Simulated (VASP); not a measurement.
# Ga2BAs3 (Imm2) in VASP: a series of runs

Runs on Ga2BAs3. Level: PBE. Tasks: single point.

All numbers are computed with VASP 6.6.1; they aren't measurements. Logs are shortened: lines on timing, memory, paths and dates and some standing lists are left out, and cuts for length are marked.

### 1 The cell of the first run

The structure is orthorhombic, space group Imm2 (No. 44). Conventional cell: a = 3.773 Å, b = 11.367 Å, c = 5.431 Å, α = 90.00°, β = 90.00°, γ = 90.00°. Within 2.8 Å of B (site symmetry mm2) lie 4 As at 2.08 to 2.21 Å. Within 2.9 Å of As (site symmetry mm2) lie 2 B at 2.21 Å and 2 Ga at 2.45 Å. Within 2.8 Å of As (site symmetry m) lie 1 B at 2.08 Å and 3 Ga at 2.41 to 2.45 Å. Within 3.2 Å of Ga (site symmetry m) lie 4 As at 2.41 to 2.45 Å.

### 2 Single point, PBE

The input, INCAR:

```
SYSTEM = Ga2BAs3
PREC = Accurate ; ENCUT = 520
EDIFF = 1E-6 ; ISMEAR = -1
SIGMA = 0.02 ; LREAL = .FALSE.
LASPH = .TRUE. ; NELM = 80
ALGO = Normal ; ISIF = 2
LWAVE = .FALSE. ; LCHARG = .FALSE.
GGA = PE ; NBANDS = 31
```

The input, KPOINTS:

```
Automatic mesh
0
G
  8 8 8
  0 0 0
```

The input, POSCAR:

```
Ga2BAs3
1.0
   -1.8864242196      5.6835802481      2.7152851594
    1.8864242196     -5.6835802481      2.7152851594
    1.8864242196      5.6835802481     -2.7152851594
B As Ga
1 3 2
Direct
    0.0067199799      0.0067199799      0.0000000000
    0.7952418571      0.2952418571      0.5000000000
    0.3749120847      0.2240978965      0.1508141882
    0.0732837083      0.2240978965      0.8491858118
    0.6625314165     -0.0000788150      0.6626102315
    0.3373109535     -0.0000788150      0.3373897685
```

Potentials or basis: VASP PAW PBE potentials, release 64 (B, As, Ga_d).

Started as:

```console
$ cat potpaw_PBE.64/B/POTCAR potpaw_PBE.64/As/POTCAR potpaw_PBE.64/Ga_d/POTCAR > POTCAR
$ mpirun -np 1 vasp_std > vasp.out
```

OUTCAR:

```text
SYSTEM = Ga2BAs3
   PREC = Accurate
   ENCUT = 520
   EDIFF = 1E-6
   ISMEAR = -1
   LREAL = .FALSE.
   LASPH = .TRUE.
   NELM = 80
   ISIF = 2
   GGA = PE

 ion  position               nearest neighbor table
   1  0.007  0.007  0.000-   4 2.08   3 2.08   2 2.21   2 2.21
   2  0.795  0.295  0.500-   1 2.21   1 2.21   6 2.45   5 2.45
   3  0.375  0.224  0.151-   1 2.08   5 2.41   5 2.41   6 2.45
   4  0.073  0.224  0.849-   1 2.08   6 2.41   6 2.41   5 2.45
   5  0.663  1.000  0.663-   3 2.41   3 2.41   4 2.45   2 2.45
   6  0.337  1.000  0.337-   4 2.41   4 2.41   3 2.45   2 2.45

  LATTYP: Found a body centered orthorhombic cell.
 ALAT       =     3.7728484392
 B/A-ratio  =     1.4393820495
 C/A-ratio  =     3.0128855371

  Lattice vectors:

 A1 = (  -1.8864242196,   5.6835802481,  -2.7152851594)
 A2 = (   1.8864242196,   5.6835802481,   2.7152851594)
 A3 = (   1.8864242196,  -5.6835802481,  -2.7152851594)

Analysis of symmetry for initial positions (statically):
=====================================================================
 Subroutine PRICEL returns:
 Original cell was already a primitive cell.

 Routine SETGRP: Setting up the symmetry group for a
 body centered orthorhombic supercell.

 Subroutine GETGRP returns: Found  4 space group operations
 (whereof  4 operations were pure point group operations)
 out of a pool of  8 trial point group operations.

The static configuration has the point symmetry C_2v.

Analysis of symmetry for dynamics (positions and initial velocities):
=====================================================================
 Subroutine PRICEL returns:
 Original cell was already a primitive cell.

 Routine SETGRP: Setting up the symmetry group for a
 body centered orthorhombic supercell.

 Subroutine GETGRP returns: Found  4 space group operations
 (whereof  4 operations were pure point group operations)
 out of a pool of  8 trial point group operations.

The dynamic configuration has the point symmetry C_2v.

 Subroutine INISYM returns: Found  4 space group operations
 (whereof  4 operations are pure point group operations),
 and found     1 'primitive' translations

----------------------------------------------------------------------------------------

                                     Primitive cell

  volume of cell :     116.4493

  direct lattice vectors                    reciprocal lattice vectors
    -1.886424220  5.683580248  2.715285159     0.000000000  0.087972718  0.184142722
     1.886424220 -5.683580248  2.715285159     0.265051728  0.000000000  0.184142722
     1.886424220  5.683580248 -2.715285159     0.265051728  0.087972718  0.000000000

  length of vectors
     6.575291193  6.575291193  6.575291193     0.204077782  0.322739773  0.279269794

  position of ions in fractional coordinates (direct lattice)
     0.006719980  0.006719980  0.000000000
     0.795241857  0.295241857  0.500000000
     0.374912085  0.224097896  0.150814188
     0.073283708  0.224097896  0.849185812
     0.662531417  0.999921185  0.662610231
     0.337310954  0.999921185  0.337389769

  ion indices of the primitive-cell ions
   primitive index   ion index
                 1           1
                 2           2
                 3           3
                 4           4
                 5           5
                 6           6

----------------------------------------------------------------------------------------

 KPOINTS: Automatic mesh

Automatic generation of k-mesh.
 Grid dimensions read from file:
 generate k-points for:    8    8    8

 Generating k-lattice:

  Cartesian coordinates                     Fractional coordinates (reciprocal lattice)
     0.000000000  0.010996590  0.023017840     0.125000000  0.000000000  0.000000000
     0.033131466  0.000000000  0.023017840     0.000000000  0.125000000  0.000000000
     0.033131466  0.010996590  0.000000000     0.000000000  0.000000000  0.125000000

  Length of vectors
     0.025509723  0.040342472  0.034908724

  Shift w.r.t. Gamma in fractional coordinates (k-lattice)
     0.000000000  0.000000000  0.000000000

 Subroutine IBZKPT returns following result:
 ===========================================

 Found     95 irreducible k-points:

 Following reciprocal coordinates:
            Coordinates               Weight
  0.000000  0.000000  0.000000      1.000000
  0.125000 -0.000000  0.000000      4.000000
  0.250000 -0.000000  0.000000      4.000000
  0.375000  0.000000  0.000000      4.000000
  0.500000 -0.000000  0.000000      2.000000
 -0.000000  0.125000  0.000000      4.000000
[... 16 lines left out ...]
  0.125000  0.375000  0.000000      8.000000
  0.250000  0.375000  0.000000      8.000000
 [... further k-points ...]
   k-points           NKPTS =     95   k-points in BZ     NKDIM =     95   number of bands    NBANDS=     31
   number of dos      NEDOS =    301   number of ions     NIONS =      6
   total plane-waves  NPLWV = 125000
   dimension x,y,z NGX =    50 NGY =   50 NGZ =   50
   dimension x,y,z NGXF=   100 NGYF=  100 NGZF=  100
   ions per type =               1   3   2
   NGX,Y,Z   is equivalent  to a cutoff of  12.64, 12.64, 12.64 a.u.
   NGXF,Y,Z  is equivalent  to a cutoff of  25.28, 25.28, 25.28 a.u.
 SYSTEM =  Ga2BAs3
   PREC   = accura    normal or accurate (medium, high low for compatibility)
   ISTART =      0    job   : 0-new  1-cont  2-samecut
   ICHARG =      2    charge: 1-file 2-atom 10-const
   ISPIN  =      1    spin polarized calculation?
   LNONCOLLINEAR =      F non collinear calculations
   LSORBIT =      F    spin-orbit coupling
   LASPH  =      T    aspherical Exc in radial PAW
   ENCUT  =  520.0 eV  38.22 Ry    6.18 a.u.  12.23 12.23 12.23*2*pi/ulx,y,z
   NELM   =     80;   NELMIN=  2; NELMDL= -5     # of ELM steps
   EDIFF  = 0.1E-05   stopping-criterion for ELM
   LREAL  =      F    real-space projection
   EDIFFG = 0.1E-04   stopping-criterion for IOM
   NSW    =      0    number of steps for IOM
   IBRION =     -1    ionic relax: 0-MD 1-quasi-New 2-CG
   NFREE  =      0    steps in history (QN), initial steepest desc. (CG)
   ISIF   =      2    stress and relaxation
   ISYM   =      2    0-nonsym 1-usesym 2-fastsym
   POTIM  = 0.5000    time-step for ionic-motion
   TEBEG  =    0.0;   TEEND  =   0.0 temperature during run
   PSTRESS=    0.0 pullay stress
   NELECT =      44.0000    total number of electrons
   NUPDOWN=      -1.0000    fix difference up-down
   EMIN   =  10.00;   EMAX   =-10.00  energy-range for DOS
   EFERMI =   0.00;   METHOD = LEGACY
   ISMEAR =    -1;   SIGMA  =   0.02  broadening in eV -4-tet -1-fermi 0-gaus
   EFERMI_NEDOS =   21; number of points for ismear=-14 and -15
   IALGO  =     38    algorithm
   IMIX   =      4    mixing-type and parameters
     AMIX     =   0.40;   BMIX     =  1.00
     AMIX_MAG =   1.60;   BMIX_MAG =  1.00
  volume/ion in A,a.u.               =      19.41       130.97
  Fermi-wavevector in a.u.,A,eV,Ry     =   1.183532  2.236552 19.058344  1.400749
  Thomas-Fermi vector in A             =   2.319765
   LORBIT       =      0    0 simple, 1 ext, 2 COOP (PROOUT), +10 PAW based schemes
   GGA     = PE    functional components
[... 5 lines left out ...]
 non-spin polarized calculation
  energy-cutoff  :      520.00
  volume of cell :      116.45
 maximum number of plane-waves:      3164
 NGX is ok and might be reduce to    50
   NGX = 25   NGY = 25   NGZ = 25

 number of electron      43.9999997 magnetization

 Free energy of the ion-electron system (eV)
  ---------------------------------------------------
  ext. energy  EPLUGINS =         0.00000000
  ---------------------------------------------------
  free energy    TOTEN  =       -27.27531909 eV

  energy without entropy =      -27.27531909  energy(sigma->0) =      -27.27531909

 E-fermi :   5.1821     XC(G=0):  -9.9170

 val. band max:        4.9112956686   @ k =   0.0000   0.0000   0.0000
 cond. band min:       5.4605396187   @ k =  -0.3750  -0.3750   0.3750
 fundamental gap:      0.5492439501
 Fermi energy:         5.1820891825

 k-point     1 :       0.0000    0.0000    0.0000
  band No.  band energies     occupation
      1     -10.3606      2.00000
      2     -10.3329      2.00000
      3     -10.2638      2.00000
      4     -10.2544      2.00000
      5     -10.2539      2.00000
      6     -10.2328      2.00000
[... 23 lines left out ...]
     30      11.1658      0.00000
     31      11.7222      0.00000

 k-point     2 :       0.1250   -0.0000    0.0000
  band No.  band energies     occupation
      1     -10.3595      2.00000
      2     -10.3369      2.00000
      3     -10.2630      2.00000
      4     -10.2594      2.00000
      5     -10.2518      2.00000
      6     -10.2345      2.00000
[... 23 lines left out ...]
     30      10.7944      0.00000
     31      11.2085      0.00000

 k-point     3 :       0.2500   -0.0000    0.0000
  band No.  band energies     occupation
      1     -10.3611      2.00000
      2     -10.3406      2.00000
      3     -10.2689      2.00000
      4     -10.2607      2.00000
      5     -10.2496      2.00000
      6     -10.2392      2.00000
[... 23 lines left out ...]
     30      10.2806      0.00000
     31      10.3432      0.00000

 k-point     4 :       0.3750    0.0000    0.0000
  band No.  band energies     occupation
      1     -10.3687      2.00000
      2     -10.3355      2.00000
      3     -10.2796      2.00000
      4     -10.2568      2.00000
      5     -10.2478      2.00000
      6     -10.2452      2.00000
[... 23 lines left out ...]
     30      10.1505      0.00000
     31      10.1697      0.00000

 k-point     5 :       0.5000   -0.0000    0.0000
  band No.  band energies     occupation
      1     -10.3724      2.00000
      2     -10.3316      2.00000
      3     -10.2849      2.00000
      4     -10.2522      2.00000
      5     -10.2506      2.00000
      6     -10.2471      2.00000
[... 23 lines left out ...]
     30       9.9919      0.00000
     31      10.5550      0.00000
[... 542 lines left out ...]
     30      10.5907      0.00000
     31      10.9414      0.00000

 k-point    22 :      -0.0000    0.3750    0.0000
  band No.  band energies     occupation
      1     -10.3749      2.00000
      2     -10.3585      2.00000
      3     -10.2946      2.00000
      4     -10.2530      2.00000
      5     -10.2440      2.00000
      6     -10.2279      2.00000
[... 23 lines left out ...]
     30      11.1502      0.00000
     31      11.7015      0.00000

 k-point    23 :       0.1250    0.3750    0.0000
  band No.  band energies     occupation
      1     -10.3770      2.00000
      2     -10.3555      2.00000
      3     -10.2983      2.00000
      4     -10.2540      2.00000
      5     -10.2451      2.00000
      6     -10.2268      2.00000
[... 23 lines left out ...]
     30      10.5644      0.00000
     31      10.9729      0.00000

 k-point    24 :       0.2500    0.3750    0.0000
  band No.  band energies     occupation
      1     -10.3774      2.00000
      2     -10.3545      2.00000
      3     -10.2995      2.00000
      4     -10.2522      2.00000
      5     -10.2434      2.00000
      6     -10.2261      2.00000
[... 23 lines left out ...]
     30      10.0433      0.00000
     31      10.6330      0.00000

 [... further k-points ...]

------------------------ aborting loop because EDIFF is reached ----------------------------------------

  FORCE on cell =-STRESS in cart. coord.  units (eV):
  Direction    XX          YY          ZZ          XY          YZ          ZX
  --------------------------------------------------------------------------------------
  -------------------------------------------------------------------------------------
  Total        1.9544968      2.1196587      2.1778059      0.0000000      0.0000000      0.0000000
  in kB       26.8911107     29.1635057     29.9635286      0.0000000      0.0000000      0.0000000
  external PRESSURE =      28.6727150 kB  Pullay stress =       0.0000000 kB

 VOLUME and BASIS-vectors are now :
 -----------------------------------------------------------------------------
  energy-cutoff  :      520.00
  volume of cell :      116.45
      direct lattice vectors                 reciprocal lattice vectors
    -1.886424220  5.683580248  2.715285159     0.000000000  0.087972718  0.184142722
     1.886424220 -5.683580248  2.715285159     0.265051728  0.000000000  0.184142722
     1.886424220  5.683580248 -2.715285159     0.265051728  0.087972718  0.000000000

 POSITION                                       TOTAL-FORCE (eV/Angst)
 -----------------------------------------------------------------------------------
      0.00000      0.00000      0.03649         0.000000     -0.000000     -0.085557
      0.00000      5.68358      1.60333        -0.000000     -0.000000      0.218631
     -0.00000      1.71433      1.21698         0.000000     -0.104400     -0.103090
      1.88642      3.96925     -1.49831        -0.000000      0.104400     -0.103090
      1.88642      1.84842      2.71486         0.000000      0.004897      0.036553
      1.88642     -1.84842      2.71486         0.000000     -0.004897      0.036553
 -----------------------------------------------------------------------------------
    total drift:                                0.000001     -0.000002      0.000012

  FREE ENERGIE OF THE ION-ELECTRON SYSTEM (eV)
  ---------------------------------------------------
  free  energy   TOTEN  =       -27.2753190904 eV

  energy  without entropy=      -27.2753190859  energy(sigma->0) =      -27.27531909
```

Wall time 14 min (1 thread of Oxide Virtual Turin-like, shared host); peak memory 0.52 GiB.

Results:

```
Free energy            : -27.2753 eV
Pressure               : 2.9 GPa
Largest force          : 0.219 eV/Å
Band gap on the k mesh : 0.55 eV (least direct gap 0.81 eV)
```

Forces in eV/Å, atoms in the order of the input:
```
B    0.000  0.000 -0.086
As   0.000  0.000  0.219
As   0.000 -0.104 -0.103
As   0.000  0.104 -0.103
Ga   0.000  0.005  0.037
Ga   0.000 -0.005  0.037
```

Levels at points of the mesh, in eV from the valence-band top:
```csv
k point,band 20,band 21,band 22,band 23,band 24,band 25
"(0.00, 0.00, 0.00)",-0.45,-0.39,0.00,0.81,1.44,2.60
"(0.50, 0.00, 0.00)",-1.49,-1.44,-1.07,0.74,1.87,2.79
"(0.00, 0.50, 0.00)",-3.12,-1.64,-1.53,0.84,3.19,3.35
"(0.50, 0.50, 0.00)",-3.43,-2.50,-2.44,0.96,1.03,3.11
"(0.50, 0.50, 0.50)",-2.42,-0.92,-0.40,0.61,1.22,2.56
```

Caveat: semilocal functionals underestimate gaps, and a narrow one can read as zero. A k mesh can miss the band edges.

### 3 Single point, PBE

This run uses another cell than the first one, of 20.02 Å³/atom.

The input, INCAR:

```
SYSTEM = Ga2BAs3
PREC = Accurate ; ENCUT = 520
EDIFF = 1E-6 ; ISMEAR = -1
SIGMA = 0.02 ; LREAL = .False.
LASPH = .True. ; NELM = 60
ALGO = Normal ; ISIF = 2
LWAVE = .False. ; LCHARG = .False.
GGA = PE ; NBANDS = 31
```

The input, KPOINTS:

```
regular mesh
0
Gamma
  8 8 8
  0 0 0
```

The input, POSCAR:

```
Ga2BAs3
1.0
   -1.9045890918      5.7415704136      2.7464555761
    1.9045890918     -5.7415704136      2.7464555761
    1.9045890918      5.7415704136     -2.7464555761
B As Ga
1 3 2
Direct
    0.0070006832      0.0070006832      0.0000000000
    0.7977740564      0.2977740564      0.5000000000
    0.3728237453      0.2227523372      0.1500714082
    0.0726809290      0.2227523372      0.8499285918
    0.6621685344     -0.0001397070      0.6623082413
    0.3375520517     -0.0001397070      0.3376917587
```

Potentials or basis: VASP PAW PBE potentials, release 64 (B, As, Ga_d).

Started as:

```console
$ cat potpaw_PBE.64/B/POTCAR potpaw_PBE.64/As/POTCAR potpaw_PBE.64/Ga_d/POTCAR > POTCAR
$ mpirun -np 1 vasp_std > vasp.out
```

Wall time 11 min (1 thread of Oxide Virtual Turin-like, shared host); peak memory 0.52 GiB.

The run converged. Its results:

| Item | Value |
| --- | --- |
| Free energy | -27.3132 eV |
| Pressure | 0.2 GPa |
| Largest force | 0.025 eV/Å |
| Band gap on the k mesh | 0.49 eV (least direct gap 0.62 eV) |

Forces on the atoms (eV/Å):
```
B    0.000  0.000 -0.025
As   0.000  0.000 -0.001
As   0.000  0.016  0.010
As   0.000 -0.016  0.010
Ga   0.000 -0.001  0.003
Ga   0.000  0.001  0.003
```

Levels at points of the mesh, in eV from the valence-band top:
| k point | band 19 | band 20 | band 21 | band 22 | band 23 | band 24 | band 25 | band 26 |
| --- | --- | --- | --- | --- | --- | --- | --- | --- |
| (0.00, 0.00, 0.00) | -1.73 | -0.46 | -0.41 | 0.00 | 0.62 | 1.32 | 2.61 | 3.11 |
| (0.50, 0.00, 0.00) | -2.39 | -1.43 | -1.35 | -1.01 | 0.63 | 1.80 | 2.78 | 3.16 |
| (0.00, 0.50, 0.00) | -3.19 | -3.01 | -1.59 | -1.47 | 0.71 | 3.10 | 3.24 | 3.59 |
| (0.50, 0.50, 0.00) | -3.61 | -3.31 | -2.40 | -2.33 | 0.99 | 1.00 | 3.09 | 3.47 |
| (0.50, 0.50, 0.50) | -2.53 | -2.32 | -0.88 | -0.38 | 0.57 | 1.24 | 2.50 | 3.19 |

Caveat: semilocal functionals underestimate gaps, and a narrow one can read as zero.
